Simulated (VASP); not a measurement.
# CdS (Fm-3m) in VASP: elastic constants with PBEsol

Aim: the elastic constants of CdS with PBEsol.

All numbers are computed with VASP 6.6.1; they aren't measurements. Logs are shortened: lines on timing, memory, paths and dates and some standing lists are left out, and cuts for length are marked.

## 1. The cell of the first run

The structure is cubic, space group Fm-3m (No. 225). The conventional cell has a = 5.506 Å, b = 5.506 Å, c = 5.506 Å, α = 90.00°, β = 90.00°, γ = 90.00°. Within 3.6 Å of Cd (site symmetry m-3m) lie 6 S at 2.75 Å. Within 3.6 Å of S (site symmetry m-3m) lie 6 Cd at 2.75 Å.

## 2. Elastic constants, PBEsol

The input, INCAR:

```
SYSTEM = CdS
PREC = Accurate
ENCUT = 600
EDIFF = 1E-8
ISMEAR = 0
SIGMA = 0.01
LREAL = .FALSE.
LASPH = .TRUE.
NELM = 100
ALGO = Normal
ISIF = 3
LWAVE = .FALSE.
LCHARG = .TRUE.
GGA = PS
IBRION = 6
NFREE = 2
POTIM = 0.015
NSW = 1
```

The input, KPOINTS:

```
Automatic mesh
0
G
  8 8 8
  0 0 0
```

The input, POSCAR:

```
CdS
1.0
    0.0000000000      2.7532400000      2.7532400000
    2.7532400000      0.0000000000      2.7532400000
    2.7532400000      2.7532400000      0.0000000000
Cd S
1 1
Direct
    0.0000000000      0.0000000000      0.0000000000
    0.5000000000      0.5000000000      0.5000000000
```

Potentials or basis: VASP PAW PBE potentials, release 64 (Cd, S).

Started as:

```
$ cat potpaw_PBE.64/Cd/POTCAR potpaw_PBE.64/S/POTCAR > POTCAR
$ mpirun -np 1 vasp_std > vasp.out
```

OUTCAR:

```text
SYSTEM = CdS
   PREC = Accurate
   ENCUT = 600
   EDIFF = 1E-8
   ISMEAR = 0
   LREAL = .FALSE.
   LASPH = .TRUE.
   NELM = 100
   ISIF = 3
   GGA = PS
   IBRION = 6
   NFREE = 2
   POTIM = 0.015
   NSW = 1

 ion  position               nearest neighbor table
   1  0.000  0.000  0.000-   2 2.75   2 2.75   2 2.75   2 2.75   2 2.75   2 2.75
   2  0.500  0.500  0.500-   1 2.75   1 2.75   1 2.75   1 2.75   1 2.75   1 2.75

  LATTYP: Found a face centered cubic cell.
 ALAT       =     5.5064800000

  Lattice vectors:

 A1 = (   0.0000000000,   2.7532400000,   2.7532400000)
 A2 = (   2.7532400000,   0.0000000000,   2.7532400000)
 A3 = (   2.7532400000,   2.7532400000,   0.0000000000)

Analysis of symmetry for initial positions (statically):
=====================================================================
 Subroutine PRICEL returns:
 Original cell was already a primitive cell.

 Routine SETGRP: Setting up the symmetry group for a
 face centered cubic supercell.

 Subroutine GETGRP returns: Found 48 space group operations
 (whereof 48 operations were pure point group operations)
 out of a pool of 48 trial point group operations.

The static configuration has the point symmetry O_h .

Analysis of symmetry for dynamics (positions and initial velocities):
=====================================================================
 Subroutine PRICEL returns:
 Original cell was already a primitive cell.

 Routine SETGRP: Setting up the symmetry group for a
 face centered cubic supercell.

 Subroutine GETGRP returns: Found 48 space group operations
 (whereof 48 operations were pure point group operations)
 out of a pool of 48 trial point group operations.

The dynamic configuration has the point symmetry O_h .

 Subroutine INISYM returns: Found 48 space group operations
[... 716 lines left out ...]
      2      -5.1586      2.00000
      3      -5.0330      2.00000
      4      -4.9874      2.00000
      5      -4.7294      2.00000
      6      -4.6412      2.00000
      7      -1.8112      2.00000
      8       0.8020      2.00000
      9       1.6834      2.00000
     10       6.4264      0.00000
     11       7.5817      0.00000
     12       9.8709      0.00000
     13      10.5509      0.00000

 [... further k-points ...]

------------------------ aborting loop because EDIFF is reached ----------------------------------------

  FORCE on cell =-STRESS in cart. coord.  units (eV):
  Direction    XX          YY          ZZ          XY          YZ          ZX
  --------------------------------------------------------------------------------------
  -------------------------------------------------------------------------------------
  Total       -1.0384278     -1.0436592     -1.0436592      0.0000000      0.0000000     -0.0000000
  in kB      -39.8588430    -40.0596448    -40.0596448      0.0000000      0.0000000     -0.0000000
  external PRESSURE =     -39.9927109 kB  Pullay stress =       0.0000000 kB
[... 17 lines left out ...]
  FREE ENERGIE OF THE ION-ELECTRON SYSTEM (eV)
  ---------------------------------------------------
  free  energy   TOTEN  =        -6.6187299026 eV

  energy  without entropy=       -6.6187299026  energy(sigma->0) =       -6.61872990

 INTERNAL STRAIN TENSORS FROM STRAINED CELLS
 ============================================

 INTERNAL STRAIN TENSOR FOR ION    1 for displacements in x,y,z  (eV/Angst):
          X           Y           Z          XY          YZ          ZX
  --------------------------------------------------------------------------------
  x    -0.00000     0.00000    -0.00000     0.00000     0.00000     0.00000
  y     0.00000    -0.00000     0.00000    -0.00000     0.00000    -0.00000
  z    -0.00000    -0.00000     0.00000     0.00000    -0.00000     0.00000

 INTERNAL STRAIN TENSORS FROM DISPLACED ATOMS
 ============================================

 INTERNAL STRAIN TENSOR FOR ION    1 for displacements in x,y,z  (eV/Angst):
          X           Y           Z          XY          YZ          ZX
  --------------------------------------------------------------------------------
  x     0.00000     0.00000     0.00000     0.00000     0.00000     0.00000
  y     0.00000     0.00000     0.00000     0.00000     0.00000     0.00000
  z     0.00000     0.00000     0.00000     0.00000     0.00000     0.00000

 INTERNAL STRAIN TENSOR FOR ION    2 for displacements in x,y,z  (eV/Angst):
          X           Y           Z          XY          YZ          ZX
  --------------------------------------------------------------------------------
  x     0.00000     0.00000     0.00000     0.00000     0.00000     0.00000
  y     0.00000     0.00000     0.00000     0.00000     0.00000     0.00000
  z     0.00000     0.00000     0.00000     0.00000     0.00000     0.00000

 Eigenvectors and eigenvalues of the dynamical matrix
 ----------------------------------------------------

   1 f  =    3.192038 THz    20.056164 2PiTHz  106.474914 cm-1    13.201201 meV
             X         Y         Z           dx          dy          dz
      0.000000  0.000000  0.000000    -0.471525    0.000000    0.000000
      2.753240  2.753240  2.753240     0.881853    0.000000    0.000000
[... 21 lines left out ...]
   6 f/i=    0.001500 THz     0.009427 2PiTHz    0.050049 cm-1     0.006205 meV
             X         Y         Z           dx          dy          dz
      0.000000  0.000000  0.000000    -0.881853    0.000000    0.000000
      2.753240  2.753240  2.753240    -0.471525    0.000000    0.000000

--------------------------------------------------------------------------------------------------------

 ELASTIC MODULI CONTR FROM IONIC RELAXATION (kBar)
 Direction    XX          YY          ZZ          XY          YZ          ZX
 --------------------------------------------------------------------------------
 XX           0.0000      0.0000      0.0000      0.0000      0.0000      0.0000
 YY           0.0000      0.0000      0.0000      0.0000      0.0000      0.0000
 ZZ           0.0000      0.0000      0.0000      0.0000      0.0000      0.0000
 XY           0.0000      0.0000      0.0000      0.0000      0.0000      0.0000
 YZ           0.0000      0.0000      0.0000      0.0000      0.0000      0.0000
 ZX           0.0000      0.0000      0.0000      0.0000      0.0000      0.0000
 --------------------------------------------------------------------------------

 TOTAL ELASTIC MODULI (kBar)
 Direction    XX          YY          ZZ          XY          YZ          ZX
 --------------------------------------------------------------------------------
 XX        1100.2292    480.0046    480.0046      0.0000      0.0000     -0.0000
 YY         480.0046   1100.2292    480.0046     -0.0000     -0.0000      0.0000
 ZZ         480.0046    480.0046   1100.2292      0.0000      0.0000      0.0000
 XY           0.0000     -0.0000      0.0000    335.3056      0.0000     -0.0000
 YZ           0.0000     -0.0000      0.0000      0.0000    335.3056     -0.0000
 ZX          -0.0000      0.0000      0.0000     -0.0000     -0.0000    335.3056
 --------------------------------------------------------------------------------
```

Wall time 12 min (1 thread of Intel Xeon Platinum 8259CL at 2.50GHz (Skylake/Cascade Lake), shared host); peak memory 0.33 GiB.

Results:

| Quantity | Value |
| --- | --- |
| Elastic constants C11, C12, C44 | 106, 44, 34 GPa |
| Voigt bulk modulus | 65 GPa |
| Highest phonon frequency at Γ, LO-TO splitting left out | 106 cm⁻¹ |

Phonon frequencies in cm⁻¹ (negative: imaginary):
| q point | frequencies |
| --- | --- |
| (0.000, 0.000, 0.000) | 0 0 0 106 106 106 |

Elastic tensor in Voigt notation (GPa, in the Cartesian axes of the cell as first typed):
```
106  44  44   0   0   0
 44 106  44   0   0   0
 44  44 106   0   0   0
  0   0   0  34   0   0
  0   0   0   0  34   0
  0   0   0   0   0  34
```

Clamped-ion elastic tensor (GPa):
```
106  44  44   0   0   0
 44 106  44   0   0   0
 44  44 106   0   0   0
  0   0   0  34   0   0
  0   0   0   0  34   0
  0   0   0   0   0  34
```

Pressure term: the cell is under a tension of 4.0 GPa (a pressure of −4.0 GPa), the mean of the first three numbers on OUTCAR's first "in kB" line. That line isn't among those quoted here. VASP's IBRION = 6 tables leave the pressure out of the nine constants of the upper-left block (C11, C12, …, C33). This is a convention, and it matters only for a stressed cell: the moduli and the test of stability need the slopes of stress against strain, which include it. So 4.0 GPa was taken from those nine, and the others, such as C44, are unchanged. That makes C11 106 GPa in place of 110, and the Voigt bulk modulus 65 GPa in place of 69. The table in the OUTCAR excerpt is as VASP printed it.

Caveat: the cell is under stress, which shifts elastic constants; the PAW data sets were made with another functional, which shifts forces and pressure a little.
